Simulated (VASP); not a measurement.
# AlCo (P4/mmm) in VASP: single point with PBE

Aim: the single point of AlCo with PBE.

Everything below comes from runs of VASP 6.6.1. Logs are shortened: lines on timing, memory, paths and dates and some standing lists are left out, and cuts for length are marked.

**1. The cell of the first run**

It takes space group P4/mmm (No. 123, tetragonal). Conventional cell: a = 2.865 Å, b = 2.865 Å, c = 2.836 Å, α = 90.00°, β = 90.00°, γ = 90.00°. Al (site symmetry 4/mmm) has 8 Co at 2.47 Å and 6 Al at 2.84 to 2.86 Å within 3.3 Å. Co (site symmetry 4/mmm) has 8 Al at 2.47 Å and 6 Co at 2.84 to 2.86 Å within 3.3 Å.

**2. Single point, PBE, collinear spin, ferromagnetic start**

Contents of INCAR:

```
PREC = Accurate ; ENCUT = 690
EDIFF = 1E-6 ; ISMEAR = 0
SIGMA = 0.1 ; LREAL = F
LASPH = T ; NELM = 200
ALGO = Normal ; ISIF = 2
LWAVE = F ; LCHARG = F
ISPIN = 2 ; MAGMOM = 0 0 3 3
LORBIT = 11 ; LMAXMIX = 4
GGA = PE ; NBANDS = 32
GGA_COMPAT = F
```

Contents of KPOINTS:

```
Automatic mesh
0
Gamma
  6 6 4
```

Contents of POSCAR:

```
AlCo
1.0
    2.8648744933      0.0000000000      0.0000000000
    0.0000000000      2.8648744933      0.0000000000
    0.0000000000      0.0000000000      5.6720570846
Al Co
2 2
Direct
    0.0000000000      0.0000000000      0.7499564314
    0.0000000000      0.0000000000      0.2500435686
    0.5000000000      0.5000000000      0.0000000000
    0.5000000000      0.5000000000      0.5000000000
```

Potentials or basis: VASP PAW PBE potentials, release 64 (Al, Co_sv).

Run with:

```bash
$ cat potpaw_PBE.64/Al/POTCAR potpaw_PBE.64/Co_sv/POTCAR > POTCAR
$ mpirun -np 1 vasp_std > vasp.out
```

OUTCAR:

```text
PREC = Accurate
   ENCUT = 690
   EDIFF = 1E-6
   ISMEAR = 0
   LREAL = F
   LASPH = T
   NELM = 200
   ISIF = 2
   ISPIN = 2
   LORBIT = 11
   GGA = PE

 ion  position               nearest neighbor table
   1  0.000  0.000  0.750-   4 2.47   4 2.47   4 2.47   4 2.47   3 2.47   3 2.47   3 2.47   3 2.47
                             2 2.84   2 2.84
   2  0.000  0.000  0.250-   4 2.47   4 2.47   4 2.47   4 2.47   3 2.47   3 2.47   3 2.47   3 2.47
                             1 2.84   1 2.84
   3  0.500  0.500  0.000-   1 2.47   2 2.47   1 2.47   2 2.47   1 2.47   2 2.47   1 2.47   2 2.47

   4  0.500  0.500  0.500-   1 2.47   2 2.47   1 2.47   2 2.47   1 2.47   2 2.47   1 2.47   2 2.47

  LATTYP: Found a simple tetragonal cell.
 ALAT       =     2.8648744933
 C/A-ratio  =     1.9798623283

  Lattice vectors:

 A1 = (   2.8648744933,   0.0000000000,   0.0000000000)
 A2 = (   0.0000000000,   2.8648744933,   0.0000000000)
 A3 = (   0.0000000000,   0.0000000000,   5.6720570846)

Analysis of symmetry for initial positions (statically):
=====================================================================
 Subroutine PRICEL returns:
 Original cell was already a primitive cell.

 Routine SETGRP: Setting up the symmetry group for a
 simple tetragonal supercell.

 Subroutine GETGRP returns: Found 16 space group operations
 (whereof 16 operations were pure point group operations)
 out of a pool of 16 trial point group operations.

The static configuration has the point symmetry D_4h.

Analysis of symmetry for dynamics (positions and initial velocities):
=====================================================================
 Subroutine PRICEL returns:
 Original cell was already a primitive cell.

 Routine SETGRP: Setting up the symmetry group for a
 simple tetragonal supercell.

 Subroutine GETGRP returns: Found 16 space group operations
 (whereof 16 operations were pure point group operations)
 out of a pool of 16 trial point group operations.

The dynamic configuration has the point symmetry D_4h.

Analysis of structural, dynamic, and magnetic symmetry:
=====================================================================
 Subroutine PRICEL returns:
 Original cell was already a primitive cell.

 Routine SETGRP: Setting up the symmetry group for a
 simple tetragonal supercell.

 Subroutine GETGRP returns: Found 16 space group operations
 (whereof 16 operations were pure point group operations)
 out of a pool of 16 trial point group operations.

The overall configuration has the point symmetry D_4h.

 Subroutine INISYM returns: Found 16 space group operations
 (whereof 16 operations are pure point group operations),
 and found     1 'primitive' translations

----------------------------------------------------------------------------------------

                                     Primitive cell

  volume of cell :      46.5534

  direct lattice vectors                    reciprocal lattice vectors
     2.864874493  0.000000000  0.000000000     0.349055431  0.000000000  0.000000000
     0.000000000  2.864874493  0.000000000     0.000000000  0.349055431  0.000000000
     0.000000000  0.000000000  5.672057085     0.000000000  0.000000000  0.176302880

  length of vectors
     2.864874493  2.864874493  5.672057085     0.349055431  0.349055431  0.176302880

  position of ions in fractional coordinates (direct lattice)
     0.000000000  0.000000000  0.749956431
     0.000000000  0.000000000  0.250043569
     0.500000000  0.500000000  0.000000000
     0.500000000  0.500000000  0.500000000

  ion indices of the primitive-cell ions
   primitive index   ion index
                 1           1
                 2           2
                 3           3
                 4           4

----------------------------------------------------------------------------------------

 KPOINTS: Automatic mesh

Automatic generation of k-mesh.
 Grid dimensions read from file:
 generate k-points for:    6    6    4

 Generating k-lattice:

  Cartesian coordinates                     Fractional coordinates (reciprocal lattice)
     0.058175905  0.000000000  0.000000000     0.166666667  0.000000000  0.000000000
     0.000000000  0.058175905  0.000000000     0.000000000  0.166666667  0.000000000
     0.000000000  0.000000000  0.044075720     0.000000000  0.000000000  0.250000000

  Length of vectors
     0.058175905  0.058175905  0.044075720

  Shift w.r.t. Gamma in fractional coordinates (k-lattice)
     0.000000000  0.000000000  0.000000000

 Subroutine IBZKPT returns following result:
 ===========================================

 Found     30 irreducible k-points:

 Following reciprocal coordinates:
            Coordinates               Weight
  0.000000  0.000000  0.000000      1.000000
  0.166667  0.000000  0.000000      4.000000
  0.333333  0.000000  0.000000      4.000000
  0.500000  0.000000  0.000000      2.000000
  0.166667  0.166667  0.000000      4.000000
  0.333333  0.166667  0.000000      8.000000
[... 16 lines left out ...]
  0.333333  0.000000  0.500000      4.000000
  0.500000  0.000000  0.500000      2.000000
 [... further k-points ...]
   k-points           NKPTS =     30   k-points in BZ     NKDIM =     30   number of bands    NBANDS=     32
   number of dos      NEDOS =    301   number of ions     NIONS =      4
   total plane-waves  NPLWV =  39200
   dimension x,y,z NGX =    28 NGY =   28 NGZ =   50
   dimension x,y,z NGXF=    56 NGYF=   56 NGZF=  100
   ions per type =               2   2
   NGX,Y,Z   is equivalent  to a cutoff of  16.25, 16.25, 14.65 a.u.
   NGXF,Y,Z  is equivalent  to a cutoff of  32.50, 32.50, 29.31 a.u.
 SYSTEM =  unknown system
   PREC   = accura    normal or accurate (medium, high low for compatibility)
   ISTART =      0    job   : 0-new  1-cont  2-samecut
   ICHARG =      2    charge: 1-file 2-atom 10-const
   ISPIN  =      2    spin polarized calculation?
   LNONCOLLINEAR =      F non collinear calculations
   LSORBIT =      F    spin-orbit coupling
   LASPH  =      T    aspherical Exc in radial PAW
   ENCUT  =  690.0 eV  50.71 Ry    7.12 a.u.   6.14  6.14 12.15*2*pi/ulx,y,z
   NELM   =    200;   NELMIN=  2; NELMDL= -5     # of ELM steps
   EDIFF  = 0.1E-05   stopping-criterion for ELM
   LREAL  =      F    real-space projection
   EDIFFG = 0.1E-04   stopping-criterion for IOM
   NSW    =      0    number of steps for IOM
   IBRION =     -1    ionic relax: 0-MD 1-quasi-New 2-CG
   NFREE  =      0    steps in history (QN), initial steepest desc. (CG)
   ISIF   =      2    stress and relaxation
   ISYM   =      2    0-nonsym 1-usesym 2-fastsym
   POTIM  = 0.5000    time-step for ionic-motion
   TEBEG  =    0.0;   TEEND  =   0.0 temperature during run
   PSTRESS=    0.0 pullay stress
   NELECT =      40.0000    total number of electrons
   NUPDOWN=      -1.0000    fix difference up-down
   EMIN   =  10.00;   EMAX   =-10.00  energy-range for DOS
   EFERMI =   0.00;   METHOD = LEGACY
   ISMEAR =     0;   SIGMA  =   0.10  broadening in eV -4-tet -1-fermi 0-gaus
   EFERMI_NEDOS =   21; number of points for ismear=-14 and -15
   IALGO  =     38    algorithm
   IMIX   =      4    mixing-type and parameters
     AMIX     =   0.40;   BMIX     =  1.00
     AMIX_MAG =   1.60;   BMIX_MAG =  1.00
  volume/ion in A,a.u.               =      11.64        78.54
  Fermi-wavevector in a.u.,A,eV,Ry     =   1.556363  2.941100 32.956927  2.422266
  Thomas-Fermi vector in A             =   2.660170
   LORBIT       =     11    0 simple, 1 ext, 2 COOP (PROOUT), +10 PAW based schemes
   GGA     = PE    functional components
   LHFCALC =     F    Hartree Fock is set to
   AEXX    =    0.0000 exact exchange contribution
   IVDW    =     0    specifies the selected vdW correction
   LEPSILON=     F    determine dielectric tensor
   LRPA    =     F    only Hartree local field effects (RPA)
 spin polarized calculation
 Gauss-broadening in eV      SIGMA  =   0.10
  energy-cutoff  :      690.00
  volume of cell :       46.55
 maximum number of plane-waves:      1936
 NGX is ok and might be reduce to    28

 number of electron      40.0000014 magnetization       0.1173215

 Free energy of the ion-electron system (eV)
  ---------------------------------------------------
  ext. energy  EPLUGINS =         0.00000000
  ---------------------------------------------------
  free energy    TOTEN  =       -24.10516162 eV

  energy without entropy =      -24.09431792  energy(sigma->0) =      -24.09973977

 E-fermi :  11.3385     XC(G=0): -12.4658

 val. band max:       11.3371907024   @ k =   0.3333   0.0000   0.0000
 cond. band min:      11.3491094497   @ k =   0.5000   0.3333   0.2500
 fundamental gap:      0.0119187473
 Fermi energy:        11.3384975779

 spin component 1

 k-point     1 :       0.0000    0.0000    0.0000
  band No.  band energies     occupation
      1     -83.4628      1.00000
      2     -83.4549      1.00000
      3     -46.7839      1.00000
      4     -46.7527      1.00000
      5     -46.7527      1.00000
      6     -46.7447      1.00000
[... 829 lines left out ...]
     31      23.7878      0.00000
     32      23.7928      0.00000

 [... further k-points ...]

 spin component 2

 k-point     1 :       0.0000    0.0000    0.0000
  band No.  band energies     occupation
      1     -83.3788      1.00000
      2     -83.3665      1.00000
      3     -46.7153      1.00000
      4     -46.6691      1.00000
      5     -46.6638      1.00000
      6     -46.6638      1.00000
[... 829 lines left out ...]
     31      23.7792      0.00000
     32      23.7830      0.00000

 [... further k-points ...]

------------------------ aborting loop because EDIFF is reached ----------------------------------------

  FORCE on cell =-STRESS in cart. coord.  units (eV):
  Direction    XX          YY          ZZ          XY          YZ          ZX
  --------------------------------------------------------------------------------------
  -------------------------------------------------------------------------------------
  Total       -0.3813142     -0.3813142     -0.0316994      0.0000000     -0.0000000      0.0000000
  in kB      -13.1232600    -13.1232600     -1.0909642      0.0000000     -0.0000000      0.0000000
  external PRESSURE =      -9.1124947 kB  Pullay stress =       0.0000000 kB

 VOLUME and BASIS-vectors are now :
 -----------------------------------------------------------------------------
  energy-cutoff  :      690.00
  volume of cell :       46.55
      direct lattice vectors                 reciprocal lattice vectors
     2.864874493  0.000000000  0.000000000     0.349055431  0.000000000  0.000000000
     0.000000000  2.864874493  0.000000000     0.000000000  0.349055431  0.000000000
     0.000000000  0.000000000  5.672057085     0.000000000  0.000000000  0.176302880

 POSITION                                       TOTAL-FORCE (eV/Angst)
 -----------------------------------------------------------------------------------
      0.00000      0.00000      4.25380         0.000000      0.000000      0.007039
      0.00000      0.00000      1.41826        -0.000000      0.000000     -0.007039
      1.43244      1.43244      0.00000         0.000000      0.000000     -0.000000
      1.43244      1.43244      2.83603         0.000000      0.000000     -0.000000
 -----------------------------------------------------------------------------------
    total drift:                                0.000000      0.000000      0.000000

  FREE ENERGIE OF THE ION-ELECTRON SYSTEM (eV)
  ---------------------------------------------------
  free  energy   TOTEN  =       -24.1051616162 eV

  energy  without entropy=      -24.0943179178  energy(sigma->0) =      -24.09973977

 total charge

# of ion       s       p       d       tot
------------------------------------------
    1        0.393   0.428   0.000   0.821
    2        0.393   0.428   0.000   0.821
    3        2.212   6.106   6.871  15.190
    4        2.212   6.106   6.871  15.190
--------------------------------------------------
tot          5.211  13.067  13.743  32.021

 magnetization (x)

# of ion       s       p       d       tot
------------------------------------------
    1       -0.001  -0.001   0.000  -0.001
    2       -0.001  -0.001   0.000  -0.001
    3        0.000  -0.001   0.078   0.078
    4        0.000  -0.000   0.062   0.062
--------------------------------------------------
tot         -0.000  -0.003   0.140   0.137
```

Wall time 3.3 min (1 thread of AMD EPYC 7R43 (Zen 3), shared host); peak memory 0.25 GiB.

Results:

```
Free energy                                           : -24.1052 eV
Pressure                                              : -0.9 GPa
Largest force                                         : 0.007 eV/Å
Net moment                                            : 0.12 μB per cell
Site moments                                          : Al -0.00; Co +0.08, +0.06 μB
Valence electrons inside the program's atomic spheres : Al 0.82; Co 15.19
```

Forces in eV/Å, atoms in the order of the input:
```
Al   0.000  0.000  0.007
Al   0.000  0.000 -0.007
Co   0.000  0.000  0.000
Co   0.000  0.000  0.000
```

Stress tensor (GPa, compression positive):
```
-1.31  0.00  0.00
 0.00 -1.31  0.00
 0.00  0.00 -0.11
```

Caveat: the k points lie up to 0.37 Å⁻¹ apart.
